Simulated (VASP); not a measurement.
# Mg16HO16 (a cell with a defect) in VASP: single point with PBE

Aim: the single point of Mg16HO16 (a cell with a defect) with PBE.

Program: VASP 6.6.1. These are calculated values, not measurements. Logs are shortened: lines on timing, memory, paths and dates and some standing lists are left out, and cuts for length are marked.

**1. The cell of the first run**

The cell holds a defect, 33 atoms: a = 7.367 Å, b = 7.367 Å, c = 7.367 Å, α = 109.47°, β = 109.47°, γ = 109.47°.

**2. Single point, PBE (with an interstitial atom, then relaxed in part)**

Contents of INCAR:

```
SYSTEM = Mg16HO16
PREC = Accurate ; ENCUT = 520
EDIFF = 1E-6 ; ISMEAR = 0
SIGMA = 0.01 ; LREAL = Auto
LASPH = .TRUE. ; NELM = 80
ALGO = Normal ; ISIF = 2
LWAVE = .FALSE. ; LCHARG = .FALSE.
GGA = PE ; NBANDS = 86
NELECT = 128.0
```

Contents of KPOINTS:

```
Automatic mesh
0
Gamma
  2 2 2
  0.5 0.5 0.5
```

Contents of POSCAR:

```
Mg16HO16
1.0
   -4.2535896556      4.2535896556     -4.2535896556
    4.2535896556      4.2535896556      4.2535896556
    4.2535896556     -4.2535896556     -4.2535896556
Mg O H
16 16 1
Direct
    0.2563867207      0.7535188635      0.0064601626
    0.0173490718     -0.0097796425      0.0190043943
    0.4984001199      0.7487646758      0.7563991561
    0.7398788346      0.2676756909      0.0189554019
    0.2512452019      0.0031902551      0.7544866725
    0.5031570939      0.5067385208      0.0064567946
    0.0173068356      0.2676834618      0.7415252118
    0.7547437025      0.7487653628      0.5000549309
    0.4984039550      0.0051121001      0.5000577290
    0.7528301272      0.5016192683      0.7544854646
    0.0048019913      0.7535139702      0.2580374599
    0.2563875574      0.2551721552      0.5048205950
    0.0048011094      0.5067381788      0.5048063010
    0.7528285342      0.0031889187      0.2528994956
    0.5031657344      0.2551703977      0.2580392045
    0.2512086739      0.5015741004      0.2528657377
    0.2569174401      0.5072812780      0.7539365802
    0.0035777745      0.7531909633      0.7563952999
    0.5044655829      0.5063482904      0.5061191351
    0.7521562930      0.0025274753      0.7538133595
    0.2559882860      0.7548326311      0.5061264029
    0.5028275264      0.2539459683      0.7563979382
    0.0035783803      0.0051038312      0.5044813203
    0.7522791570      0.5072763798      0.2585681688
    0.5044725730      0.7548321804      0.2576454713
    0.7547440226      0.2539469428      0.5044815418
   -0.0016478780      0.4941092599      0.0000070883
    0.2569359181      0.0026497285      0.2585915895
   -0.0016540719      0.2487047347      0.2453720813
    0.7547422441      0.7531899998      0.0052352951
    0.5028258141      0.0051040039      0.0052351547
    0.2437058889      0.2486997875     -0.0000038631
   -0.1142888037      0.1359588029     -0.1126640376
```

Potentials or basis: VASP PAW PBE potentials, release 64 (Mg, O, H).

On the command line:

```bash
> cat potpaw_PBE.64/Mg/POTCAR potpaw_PBE.64/O/POTCAR potpaw_PBE.64/H/POTCAR > POTCAR
> mpirun -np 1 vasp_std > vasp.out
```

OUTCAR:

```text
SYSTEM = Mg16HO16
   PREC = Accurate
   ENCUT = 520
   EDIFF = 1E-6
   ISMEAR = 0
   LREAL = Auto
   LASPH = .TRUE.
   NELM = 80
   ISIF = 2
   GGA = PE
   NELECT = 128.0

 ion  position               nearest neighbor table
   1  0.256  0.754  0.006-  25 2.12  31 2.12  17 2.12  28 2.13  18 2.14  27 2.17   2 2.86   7 2.93
                             3 2.96   6 2.97   9 2.97  14 2.99  16 3.00   5 3.02  15 3.02  13 3.02
   2  0.017  0.990  0.019-  33 1.95  28 1.99  18 2.07  30 2.07  32 2.15  29 2.15  20 2.31   1 2.86
                            11 2.86  12 2.93  15 2.93  10 2.94   5 3.00  14 3.00  16 3.08   3 3.12
   3  0.498  0.749  0.756-  17 2.04  21 2.12  19 2.12  31 2.13  30 2.13  20 2.17   1 2.96   6 2.96
                            12 2.97  13 2.97  14 2.99  10 3.02   5 3.02  16 3.03   8 3.08   9 3.08
   4  0.740  0.268  0.019-  33 1.95  24 1.99  22 2.07  31 2.07  27 2.15  29 2.15  20 2.31   6 2.86
                            15 2.86  11 2.93  13 2.93   5 2.94  10 3.00  14 3.01  16 3.08   9 3.12
   5  0.251  0.003  0.754-  32 2.12  18 2.13  23 2.13  31 2.13  22 2.13  21 2.13   4 2.94  11 2.99
                            13 2.99   8 2.99   2 3.00   7 3.01   3 3.02   9 3.02   1 3.02  12 3.02
   6  0.503  0.507  0.006-  25 2.12  30 2.12  17 2.12  24 2.13  22 2.14  32 2.17   4 2.86   7 2.93
                             3 2.96   1 2.97   8 2.97  14 2.99  16 3.00  12 3.02  11 3.02  10 3.02
   7  0.017  0.268  0.742-  33 1.95  17 1.99  26 2.07  23 2.07  32 2.15  27 2.15  20 2.31  13 2.86
                            12 2.86   1 2.93   6 2.93  14 2.94  10 3.00   5 3.01  16 3.08   9 3.12
   8  0.755  0.749  0.500-  24 2.04  25 2.12  19 2.12  23 2.13  18 2.13  20 2.17  11 2.96  13 2.96
                            15 2.97   6 2.97   5 2.99  10 3.02  14 3.02  16 3.03   9 3.08   3 3.08
   9  0.498  0.005  0.500-  28 2.04  25 2.12  21 2.12  22 2.13  26 2.13  20 2.17  12 2.96  15 2.96
                             1 2.97  11 2.97  10 2.99  14 3.02   5 3.02  16 3.03   8 3.08   3 3.08
  10  0.753  0.502  0.754-  27 2.12  22 2.13  26 2.13  30 2.13  18 2.13  19 2.13   2 2.94  12 2.99
                            15 2.99   9 2.99   4 3.00   7 3.00   3 3.02   8 3.02   6 3.02  13 3.02
  11  0.005  0.754  0.258-  21 2.12  23 2.12  24 2.12  28 2.13  30 2.14  27 2.17   2 2.86   4 2.93
                             8 2.96  13 2.97   9 2.97   5 2.99  16 3.00   6 3.02  14 3.02  12 3.02
  12  0.256  0.255  0.505-  19 2.12  22 2.12  28 2.12  17 2.13  23 2.14  29 2.17   7 2.86   2 2.93
                             9 2.96  15 2.97   3 2.97  10 2.99  16 3.00   6 3.02   5 3.02  11 3.02
  13  0.005  0.507  0.505-  21 2.12  18 2.12  24 2.12  17 2.13  26 2.14  29 2.17   7 2.86   4 2.93
                             8 2.96  11 2.97   3 2.97   5 2.99  16 3.00  15 3.02  10 3.02   1 3.02
  14  0.753  0.003  0.253-  29 2.12  30 2.13  31 2.13  23 2.13  26 2.13  25 2.13   7 2.94   1 2.99
                             6 2.99   3 2.99   2 3.00   4 3.01   8 3.02   9 3.02  15 3.02  11 3.02
  15  0.503  0.255  0.258-  19 2.12  26 2.12  28 2.12  24 2.13  31 2.14  32 2.17   4 2.86   2 2.93
                             9 2.96  12 2.97   8 2.97  10 2.99  16 3.00  13 3.02  14 3.02   1 3.02
  16  0.251  0.502  0.253-  29 2.12  32 2.12  27 2.12  19 2.13  21 2.13  25 2.13  11 3.00  13 3.00
                             1 3.00  12 3.00   6 3.00  15 3.00   3 3.03   8 3.03   9 3.03   4 3.08
  17  0.257  0.507  0.754-   7 1.99   3 2.04   1 2.12   6 2.12  12 2.13  13 2.13
  18  0.004  0.753  0.756-   2 2.07  13 2.12   5 2.13  10 2.13   8 2.13   1 2.14
  19  0.504  0.506  0.506-  12 2.12  15 2.12   8 2.12   3 2.12  10 2.13  16 2.13
  20  0.752  0.003  0.754-  33 0.98   9 2.17   3 2.17   8 2.17   4 2.31   7 2.31   2 2.31
  21  0.256  0.755  0.506-  11 2.12  13 2.12   3 2.12   9 2.12   5 2.13  16 2.13
[... 217 lines left out ...]
   IVDW    =     0    specifies the selected vdW correction
   LEPSILON=     F    determine dielectric tensor
   LRPA    =     F    only Hartree local field effects (RPA)
 non-spin polarized calculation
 Gauss-broadening in eV      SIGMA  =   0.01
  energy-cutoff  :      520.00
  volume of cell :      307.84
 maximum number of plane-waves:      8280
 NGX is ok and might be reduce to    54

 number of electron     127.9999998 magnetization

 Free energy of the ion-electron system (eV)
  ---------------------------------------------------
  ext. energy  EPLUGINS =         0.00000000
  ---------------------------------------------------
  free energy    TOTEN  =      -197.58182342 eV

  energy without entropy =     -197.58182342  energy(sigma->0) =     -197.58182342

 E-fermi :   2.8431     XC(G=0): -10.9273

 val. band max:        2.7965342610   @ k =  -0.2500   0.2500   0.2500
 cond. band min:       8.4627868296   @ k =  -0.2500   0.2500   0.2500
 fundamental gap:      5.6662525686
 Fermi energy:         2.8430551869

 k-point     1 :       0.2500    0.2500    0.2500
  band No.  band energies     occupation
      1     -16.6118      2.00000
      2     -13.5448      2.00000
      3     -13.5446      2.00000
      4     -13.5352      2.00000
      5     -13.2162      2.00000
      6     -12.8898      2.00000
[... 305 lines left out ...]
     75      12.3482      0.00000
     76      12.7805      0.00000
 [bands above 76 left out]

------------------------ aborting loop because EDIFF is reached ----------------------------------------

  FORCE on cell =-STRESS in cart. coord.  units (eV):
  Direction    XX          YY          ZZ          XY          YZ          ZX
  --------------------------------------------------------------------------------------
  -------------------------------------------------------------------------------------
  Total       -4.5929981     -4.6038056     -4.5819729     -1.7317560      1.7413147      1.7340330
  in kB      -23.9045229    -23.9607712    -23.8471419     -9.0130238      9.0627725      9.0248744
  external PRESSURE =     -23.9041453 kB  Pullay stress =       0.0000000 kB

 VOLUME and BASIS-vectors are now :
 -----------------------------------------------------------------------------
  energy-cutoff  :      520.00
  volume of cell :      307.84
      direct lattice vectors                 reciprocal lattice vectors
    -4.253589656  4.253589656 -4.253589656     0.000000000  0.117547775 -0.117547775
     4.253589656  4.253589656  4.253589656     0.117547775  0.117547775  0.000000000
     4.253589656 -4.253589656 -4.253589656     0.117547775  0.000000000 -0.117547775

 POSITION                                       TOTAL-FORCE (eV/Angst)
 -----------------------------------------------------------------------------------
      2.14208      4.26825      2.08712        -0.000688      0.003296      0.001473
      4.21903      4.20495      4.05736        -0.002722     -0.003010     -0.012944
      4.28236      2.08752     -2.15246        -0.002170     -0.001331      0.001856
     -1.92793      4.20510     -2.08919         0.013042     -0.003274      0.002165
      2.15415     -2.12701     -4.26440        -0.005940      0.000927      0.001019
      0.04270      4.26822     -0.01223        -0.001692      0.003451     -0.000015
[... 25 lines left out ...]
      4.27482     -2.15908     -4.23233         0.002230     -0.004434      0.005140
      0.58522      0.57140     -6.96350         0.082649      0.082205     -0.081554
 -----------------------------------------------------------------------------------
    total drift:                               -0.005772     -0.009254      0.015493

  FREE ENERGIE OF THE ION-ELECTRON SYSTEM (eV)
  ---------------------------------------------------
  free  energy   TOTEN  =      -197.5818234202 eV

  energy  without entropy=     -197.5818234202  energy(sigma->0) =     -197.58182342
```

OSZICAR:

```text
N       E                     dE             d eps       ncg     rms          rms(c)
DAV:   1     0.701739135477E+03    0.70174E+03   -0.63094E+04   704   0.136E+03
DAV:   2    -0.165616244520E+03   -0.86736E+03   -0.84340E+03   840   0.292E+02
DAV:   3    -0.221016983495E+03   -0.55401E+02   -0.55099E+02   826   0.779E+01
DAV:   4    -0.221562250344E+03   -0.54527E+00   -0.54410E+00   832   0.848E+00
DAV:   5    -0.221568550546E+03   -0.63002E-02   -0.62964E-02   832   0.851E-01    0.284E+01
DAV:   6    -0.197738266912E+03    0.23830E+02   -0.10777E+02   802   0.328E+01    0.901E+00
DAV:   7    -0.197699671352E+03    0.38596E-01   -0.28554E+00   784   0.551E+00    0.565E+00
DAV:   8    -0.197609975403E+03    0.89696E-01   -0.69111E-01   792   0.415E+00    0.123E+00
DAV:   9    -0.197581875301E+03    0.28100E-01   -0.58896E-02   968   0.103E+00    0.546E-01
DAV:  10    -0.197582221615E+03   -0.34631E-03   -0.55995E-02   776   0.836E-01    0.261E-01
DAV:  11    -0.197581664168E+03    0.55745E-03   -0.31016E-03   832   0.245E-01    0.120E-01
DAV:  12    -0.197581852015E+03   -0.18785E-03   -0.16988E-03   784   0.149E-01    0.423E-02
DAV:  13    -0.197581830762E+03    0.21254E-04   -0.21377E-04   824   0.553E-02    0.220E-02
DAV:  14    -0.197581823592E+03    0.71700E-05   -0.77775E-05   808   0.374E-02    0.735E-03
DAV:  15    -0.197581824073E+03   -0.48164E-06   -0.11052E-05   776   0.132E-02    0.621E-03
DAV:  16    -0.197581823420E+03    0.65313E-06   -0.24676E-06   560   0.675E-03
   1 F= -.19758182E+03 E0= -.19758182E+03  d E =-.167610E-11
```

Wall time 3.9 min (1 thread of AMD EPYC 7R13 (Zen 3), shared host); peak memory 0.41 GiB.

What came out:

* Free energy: -197.5818 eV
* Largest force: 0.142 eV/Å

Forces on the atoms (eV/Å):
```
Mg  -0.001  0.003  0.001
Mg  -0.003 -0.003 -0.013
Mg  -0.002 -0.001  0.002
Mg   0.013 -0.003  0.002
Mg  -0.006  0.001  0.001
Mg  -0.002  0.003  0.000
Mg  -0.002  0.013  0.002
Mg  -0.001 -0.002  0.003
Mg  -0.003 -0.003  0.000
Mg  -0.001  0.001  0.005
Mg   0.003  0.000  0.000
Mg  -0.001 -0.001 -0.003
Mg   0.003 -0.001  0.000
Mg   0.000 -0.005  0.000
Mg  -0.001  0.000 -0.003
Mg   0.005  0.006 -0.005
O   -0.001  0.002  0.002
O    0.004  0.001  0.003
O    0.001  0.000  0.002
O   -0.080 -0.083  0.082
O   -0.002  0.001 -0.002
O   -0.002  0.000 -0.003
O    0.006 -0.002 -0.001
O    0.002  0.000  0.001
O    0.001 -0.002  0.000
O    0.001 -0.002 -0.006
O   -0.005 -0.006 -0.002
O   -0.003 -0.001 -0.002
O   -0.006  0.000  0.007
O    0.001  0.003  0.003
O   -0.004  0.003  0.000
O    0.002 -0.004  0.005
H    0.083  0.082 -0.082
```

Caveat: the cell carries a net charge on a neutralising background, which shifts energy and pressure; the cell differs from its parent crystal (with an interstitial atom, then relaxed in part); the cell is charged against a uniform background, so pressure and absolute levels hang on convention.
